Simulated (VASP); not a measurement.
The system is BaTiO3.

```
Ba Ti O
1.0
     3.99980    0.00000    0.00000
     0.00000    3.99980    0.00000
     0.00000    0.00000    4.01800
Ba Ti O
1 1 3
Direct
  0.00000 0.00000 0.00000
  0.50000 0.50000 0.49000
  0.50000 0.50000 0.01900
  0.50000 0.00000 0.51700
  0.00000 0.50000 0.51700
```

Base run:

```yaml
Program: VASP 6.6.1
Functional: PBE
Potentials_or_basis: VASP PAW PBE potentials, release 64 (Ba_sv, Ti_sv, O)
Cutoff: 600 eV
k_mesh: 4 × 4 × 4
Occupations: gaussian, width 0.01 eV
Spin: no spin polarisation
Hubbard_terms: Ti d U = 4.5 eV
```

Its results: band gap on the k mesh 2.31 eV (least direct gap 2.62 eV); pressure 7.8 GPa; largest force 0.484 eV/Å.

Q: The run is repeated on the same cell with these changes: hubbard terms from Ti d U = 4.5 eV to Ti d U = 6.0 eV. What comes out?

A: Band gap on the k mesh 2.51 eV (least direct gap 2.83 eV); pressure 9.0 GPa; largest force 0.715 eV/Å.

Caveats: the cell stands under pressure; spin-orbit coupling is left out, which moves the levels of the heavy elements.

A k mesh can miss the band edges.

Of two timed runs behind this (PBE+U single point; inputs of 5 atoms), the shorter needed 55 s of wall time and the longer 64 s, on one MPI rank of Intel Xeon (Emerald Rapids). Launch command: `mpirun -np 1 vasp_std > vasp.out`. The hosts were shared with other jobs, which can slow a run.
